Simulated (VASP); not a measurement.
# La2FeCo2C (Immm) in VASP: single point with PBE

Aim: the single point of La2FeCo2C with PBE.

Everything below comes from runs of VASP 6.6.1. Logs are shortened: lines on timing, memory, paths and dates and some standing lists are left out, and cuts for length are marked.

## 1. The cell of the first run

The structure is orthorhombic, space group Immm (No. 71). Conventional cell: a = 4.075 Å, b = 5.948 Å, c = 8.946 Å, α = 90.00°, β = 90.00°, γ = 90.00°. Within 3.5 Å of La (site symmetry mm2) lie 2 C at 2.67 Å and 6 Co at 3.00 to 3.20 Å and 4 Fe at 3.42 to 3.44 Å and 1 La at 3.46 Å. Within 2.5 Å of Co (site symmetry m2m) lie 1 C at 1.76 Å and 2 Fe at 2.37 Å and 1 Co at 2.42 Å. Within 3.1 Å of Fe (site symmetry mmm) lie 4 Co at 2.37 Å. Within 2.3 Å of C (site symmetry mmm) lie 2 Co at 1.76 Å.

## 2. Single point, PBE

Contents of INCAR:

```
PREC     = Accurate       # precision mode
ENCUT    = 1300           # plane-wave cutoff, eV
EDIFF    = 1E-6           # SCF threshold, eV
ISMEAR   = 0              # smearing method
SIGMA    = 0.0121         # smearing width, eV
LREAL    = False          # projectors in reciprocal space
LASPH    = True           # aspherical terms in the spheres
NELM     = 200            # most SCF steps
ALGO     = Normal         # electronic algorithm
ISIF     = 2              # what is computed and relaxed
LWAVE    = False          # write WAVECAR
LCHARG   = True           # write CHGCAR
GGA      = PE             # functional
LELF     = True           # ELF
LVHAR    = True         
NBANDS   = 47             # bands
GGA_COMPAT= False        
LMAXMIX  = 6              # l up to which the mixer works
```

Contents of KPOINTS:

```
Automatic mesh
0
Gamma
  5 5 5
```

Contents of POSCAR:

```
La2FeCo2C
1.0
   -2.0373043690      2.9738102984      4.4727553470
    4.0746087381      0.0000000000      0.0000000000
    2.0373043690      2.9738102984     -4.4727553470
La Co Fe C
2 2 1 1
Direct
    0.3065386310      0.8065386310      0.6934613690
    0.6934613690      0.1934613690      0.3065386310
    0.7964673687      0.5000000000      0.7964673687
    0.2035326313      0.5000000000      0.2035326313
    0.0000000000      0.0000000000      0.0000000000
    0.5000000000      0.5000000000      0.5000000000
```

Potentials or basis: VASP PAW PBE potentials, release 64 (La, Co_sv, Fe_sv, C_h).

Launch:

```
$ cat potpaw_PBE.64/La/POTCAR potpaw_PBE.64/Co_sv/POTCAR potpaw_PBE.64/Fe_sv/POTCAR potpaw_PBE.64/C_h/POTCAR > POTCAR
$ mpirun -np 1 vasp_std > vasp.out
```

OUTCAR:

```text
PREC = Accurate
   ENCUT = 1300
   EDIFF = 1E-6
   ISMEAR = 0
   LREAL = False
   LASPH = True
   NELM = 200
   ISIF = 2
   GGA = PE

 ion  position               nearest neighbor table
   1  0.307  0.807  0.693-   4 3.00   3 3.00   2 3.46
   2  0.693  0.193  0.307-   4 3.00   3 3.00   1 3.46
   3  0.796  0.500  0.796-   6 1.76   5 2.37   5 2.37   4 2.42   1 3.00   2 3.00
   4  0.204  0.500  0.204-   6 1.76   5 2.37   5 2.37   3 2.42   1 3.00   2 3.00
   5  0.000  0.000  0.000-   3 2.37   4 2.37   3 2.37   4 2.37
   6  0.500  0.500  0.500-   3 1.76   4 1.76

  LATTYP: Found a body centered orthorhombic cell.
 ALAT       =     4.0746087381
 B/A-ratio  =     1.4596789481
 C/A-ratio  =     2.1954281427

  Lattice vectors:

 A1 = (  -2.0373043690,   2.9738102984,   4.4727553470)
 A2 = (   2.0373043691,  -2.9738102984,   4.4727553470)
 A3 = (   2.0373043690,   2.9738102984,  -4.4727553470)

Analysis of symmetry for initial positions (statically):
=====================================================================
 Subroutine PRICEL returns:
 Original cell was already a primitive cell.

 Routine SETGRP: Setting up the symmetry group for a
 body centered orthorhombic supercell.

 Subroutine GETGRP returns: Found  8 space group operations
 (whereof  8 operations were pure point group operations)
 out of a pool of  8 trial point group operations.

The static configuration has the point symmetry D_2h.

Analysis of symmetry for dynamics (positions and initial velocities):
=====================================================================
 Subroutine PRICEL returns:
 Original cell was already a primitive cell.

 Routine SETGRP: Setting up the symmetry group for a
 body centered orthorhombic supercell.

 Subroutine GETGRP returns: Found  8 space group operations
 (whereof  8 operations were pure point group operations)
 out of a pool of  8 trial point group operations.

The dynamic configuration has the point symmetry D_2h.

 Subroutine INISYM returns: Found  8 space group operations
 (whereof  8 operations are pure point group operations),
 and found     1 'primitive' translations

----------------------------------------------------------------------------------------

                                     Primitive cell

  volume of cell :     108.3938

  direct lattice vectors                    reciprocal lattice vectors
    -2.037304369  2.973810298  4.472755347     0.000000000  0.168134464  0.111787916
     4.074608738  0.000000000  0.000000000     0.245422337  0.000000000  0.111787916
     2.037304369  2.973810298 -4.472755347     0.000000000  0.168134464 -0.111787916

  length of vectors
     5.744536289  4.074608738  5.744536289     0.201905265  0.269682520  0.201905265

  position of ions in fractional coordinates (direct lattice)
     0.306538631  0.806538631  0.693461369
     0.693461369  0.193461369  0.306538631
     0.796467369  0.500000000  0.796467369
     0.203532631  0.500000000  0.203532631
     0.000000000  0.000000000  0.000000000
     0.500000000  0.500000000  0.500000000

  ion indices of the primitive-cell ions
   primitive index   ion index
                 1           1
                 2           2
                 3           3
                 4           4
                 5           5
                 6           6

----------------------------------------------------------------------------------------

 KPOINTS: Automatic mesh

Automatic generation of k-mesh.
 Grid dimensions read from file:
 generate k-points for:    5    5    5

 Generating k-lattice:

  Cartesian coordinates                     Fractional coordinates (reciprocal lattice)
     0.000000000  0.033626893  0.022357583     0.200000000  0.000000000  0.000000000
     0.049084467  0.000000000  0.022357583     0.000000000  0.200000000 -0.000000000
     0.000000000  0.033626893 -0.022357583     0.000000000  0.000000000  0.200000000

  Length of vectors
     0.040381053  0.053936504  0.040381053

  Shift w.r.t. Gamma in fractional coordinates (k-lattice)
     0.000000000  0.000000000  0.000000000

 Subroutine IBZKPT returns following result:
 ===========================================

 Found     27 irreducible k-points:

 Following reciprocal coordinates:
            Coordinates               Weight
  0.000000  0.000000  0.000000      1.000000
  0.200000  0.000000  0.000000      4.000000
  0.400000  0.000000 -0.000000      4.000000
  0.000000  0.200000  0.000000      4.000000
  0.200000  0.200000  0.000000      8.000000
  0.400000  0.200000  0.000000      8.000000
[... 16 lines left out ...]
 -0.400000 -0.200000  0.200000      8.000000
 -0.200000 -0.200000  0.200000      4.000000
 [... further k-points ...]
   k-points           NKPTS =     27   k-points in BZ     NKDIM =     27   number of bands    NBANDS=     47
   number of dos      NEDOS =    301   number of ions     NIONS =      6
   total plane-waves  NPLWV = 235200
   dimension x,y,z NGX =    70 NGY =   48 NGZ =   70
   dimension x,y,z NGXF=   140 NGYF=   96 NGZF=  140
   ions per type =               2   2   1   1
   NGX,Y,Z   is equivalent  to a cutoff of  20.26, 19.58, 20.26 a.u.
   NGXF,Y,Z  is equivalent  to a cutoff of  40.52, 39.17, 40.52 a.u.
 SYSTEM =  unknown system
   PREC   = accura    normal or accurate (medium, high low for compatibility)
   ISTART =      0    job   : 0-new  1-cont  2-samecut
   ICHARG =      2    charge: 1-file 2-atom 10-const
   ISPIN  =      1    spin polarized calculation?
   LNONCOLLINEAR =      F non collinear calculations
   LSORBIT =      F    spin-orbit coupling
   LASPH  =      T    aspherical Exc in radial PAW
   ENCUT  = 1300.0 eV  95.55 Ry    9.77 a.u.  16.89 11.98 16.89*2*pi/ulx,y,z
   NELM   =    200;   NELMIN=  2; NELMDL= -5     # of ELM steps
   EDIFF  = 0.1E-05   stopping-criterion for ELM
   LREAL  =      F    real-space projection
   EDIFFG = 0.1E-04   stopping-criterion for IOM
   NSW    =      0    number of steps for IOM
   IBRION =     -1    ionic relax: 0-MD 1-quasi-New 2-CG
   NFREE  =      0    steps in history (QN), initial steepest desc. (CG)
   ISIF   =      2    stress and relaxation
   ISYM   =      2    0-nonsym 1-usesym 2-fastsym
   POTIM  = 0.5000    time-step for ionic-motion
   TEBEG  =    0.0;   TEEND  =   0.0 temperature during run
   PSTRESS=    0.0 pullay stress
   NELECT =      76.0000    total number of electrons
   NUPDOWN=      -1.0000    fix difference up-down
   EMIN   =  10.00;   EMAX   =-10.00  energy-range for DOS
   EFERMI =   0.00;   METHOD = LEGACY
   ISMEAR =     0;   SIGMA  =   0.01  broadening in eV -4-tet -1-fermi 0-gaus
   EFERMI_NEDOS =   21; number of points for ismear=-14 and -15
   IALGO  =     38    algorithm
   IMIX   =      4    mixing-type and parameters
     AMIX     =   0.40;   BMIX     =  1.00
     AMIX_MAG =   1.60;   BMIX_MAG =  1.00
  volume/ion in A,a.u.               =      18.07       121.91
  Fermi-wavevector in a.u.,A,eV,Ry     =   1.454380  2.748380 28.779335  2.115221
  Thomas-Fermi vector in A             =   2.571537
   LORBIT       =      0    0 simple, 1 ext, 2 COOP (PROOUT), +10 PAW based schemes
   GGA     = PE    functional components
   LHFCALC =     F    Hartree Fock is set to
   AEXX    =    0.0000 exact exchange contribution
   IVDW    =     0    specifies the selected vdW correction
   LEPSILON=     F    determine dielectric tensor
   LRPA    =     F    only Hartree local field effects (RPA)
 non-spin polarized calculation
 Gauss-broadening in eV      SIGMA  =   0.01
  energy-cutoff  :     1300.00
  volume of cell :      108.39
 maximum number of plane-waves:     11570
 NGX is ok and might be reduce to    70
   NGX = 33   NGY = 23   NGZ = 33

 number of electron      76.0000002 magnetization

 Free energy of the ion-electron system (eV)
  ---------------------------------------------------
  ext. energy  EPLUGINS =         0.00000000
  ---------------------------------------------------
  free energy    TOTEN  =       -41.80798222 eV

  energy without entropy =      -41.80775722  energy(sigma->0) =      -41.80786972

 E-fermi :   9.4590     XC(G=0): -11.2441

 val. band max:        9.4533476177   @ k =  -0.2000   0.2000  -0.0000
 cond. band min:       9.4769788969   @ k =  -0.4000   0.4000   0.0000
 fundamental gap:      0.0236312792
 Fermi energy:         9.4590335152

 k-point     1 :       0.0000    0.0000    0.0000
  band No.  band energies     occupation
      1     -85.5610      2.00000
      2     -85.5478      2.00000
      3     -77.1353      2.00000
      4     -49.2234      2.00000
      5     -49.1112      2.00000
      6     -48.7263      2.00000
[... 39 lines left out ...]
     46      11.7450      0.00000
     47      11.7726      0.00000

 k-point     2 :       0.2000    0.0000    0.0000
  band No.  band energies     occupation
      1     -85.5610      2.00000
      2     -85.5478      2.00000
      3     -77.1353      2.00000
      4     -49.2235      2.00000
      5     -49.1111      2.00000
      6     -48.7262      2.00000
[... 39 lines left out ...]
     46      11.5987      0.00000
     47      11.6152      0.00000

 k-point     3 :       0.4000    0.0000   -0.0000
  band No.  band energies     occupation
      1     -85.5610      2.00000
      2     -85.5478      2.00000
      3     -77.1353      2.00000
      4     -49.2236      2.00000
      5     -49.1109      2.00000
      6     -48.7261      2.00000
[... 39 lines left out ...]
     46      11.5617      0.00000
     47      11.6391      0.00000

 k-point     4 :       0.0000    0.2000    0.0000
  band No.  band energies     occupation
      1     -85.5609      2.00000
      2     -85.5478      2.00000
      3     -77.1353      2.00000
      4     -49.2240      2.00000
      5     -49.1111      2.00000
      6     -48.7247      2.00000
[... 939 lines left out ...]
     46      11.2265      0.00000
     47      11.6887      0.00000

 k-point    23 :      -0.4000   -0.2000    0.2000
  band No.  band energies     occupation
      1     -85.5610      2.00000
      2     -85.5478      2.00000
      3     -77.1353      2.00000
      4     -49.2241      2.00000
      5     -49.1110      2.00000
      6     -48.7246      2.00000
[... 39 lines left out ...]
     46      11.6364      0.00000
     47      11.7559      0.00000

 k-point    24 :      -0.2000   -0.2000    0.2000
  band No.  band energies     occupation
      1     -85.5609      2.00000
      2     -85.5478      2.00000
      3     -77.1353      2.00000
      4     -49.2240      2.00000
      5     -49.1111      2.00000
      6     -48.7247      2.00000
[... 39 lines left out ...]
     46      11.6458      0.00000
     47      11.6965      0.00000

 [... further k-points ...]

------------------------ aborting loop because EDIFF is reached ----------------------------------------

  FORCE on cell =-STRESS in cart. coord.  units (eV):
  Direction    XX          YY          ZZ          XY          YZ          ZX
  --------------------------------------------------------------------------------------
  -------------------------------------------------------------------------------------
  Total       -0.1590201     -0.0875547     -0.1080482      0.0000000      0.0000000     -0.0000000
  in kB       -2.3504890     -1.2941537     -1.5970698      0.0000000      0.0000000     -0.0000000
  external PRESSURE =      -1.7472375 kB  Pullay stress =       0.0000000 kB

 VOLUME and BASIS-vectors are now :
 -----------------------------------------------------------------------------
  energy-cutoff  :     1300.00
  volume of cell :      108.39
      direct lattice vectors                 reciprocal lattice vectors
    -2.037304369  2.973810298  4.472755347     0.000000000  0.168134464  0.111787916
     4.074608738  0.000000000  0.000000000     0.245422337  0.000000000  0.111787916
     2.037304369  2.973810298 -4.472755347     0.000000000  0.168134464 -0.111787916

 POSITION                                       TOTAL-FORCE (eV/Angst)
 -----------------------------------------------------------------------------------
      4.07461      2.97381     -1.73061        -0.000000     -0.000000     -0.002629
      0.00000      2.97381      1.73061         0.000000     -0.000000      0.002629
      2.03730      4.73709      0.00000         0.000000      0.019892      0.000000
      2.03730      1.21053      0.00000         0.000000     -0.019892      0.000000
      0.00000      0.00000      0.00000         0.000000      0.000000      0.000000
      2.03730      2.97381      0.00000        -0.000000     -0.000000     -0.000000
 -----------------------------------------------------------------------------------
    total drift:                               -0.000000     -0.000000      0.000000

  FREE ENERGIE OF THE ION-ELECTRON SYSTEM (eV)
  ---------------------------------------------------
  free  energy   TOTEN  =       -41.8079822244 eV

  energy  without entropy=      -41.8077572206  energy(sigma->0) =      -41.80786972
```

It took 27 min on 1 thread of Intel Xeon Platinum 8259CL at 2.50GHz (Skylake/Cascade Lake), shared host; peak memory 0.96 GiB.

What came out:

```
Free energy            : -41.8080 eV
Pressure               : -0.2 GPa
Largest force          : 0.020 eV/Å
Band gap on the k mesh : zero (bands 38 and 39 overlap by 0.30 eV)
```

Forces on the atoms (eV/Å):
```
La   0.000  0.000 -0.003
La   0.000  0.000  0.003
Co   0.000  0.020  0.000
Co   0.000 -0.020  0.000
Fe   0.000  0.000  0.000
C    0.000  0.000  0.000
```

Stress tensor (GPa, compression positive):
```
-0.24  0.00  0.00
 0.00 -0.13  0.00
 0.00  0.00 -0.16
```

Caveat: spin-orbit coupling is left out, which moves the levels of the heavy elements; the run has no spin polarisation.

The gap in the log of VASP goes by the Fermi energy; the results here count the filled bands.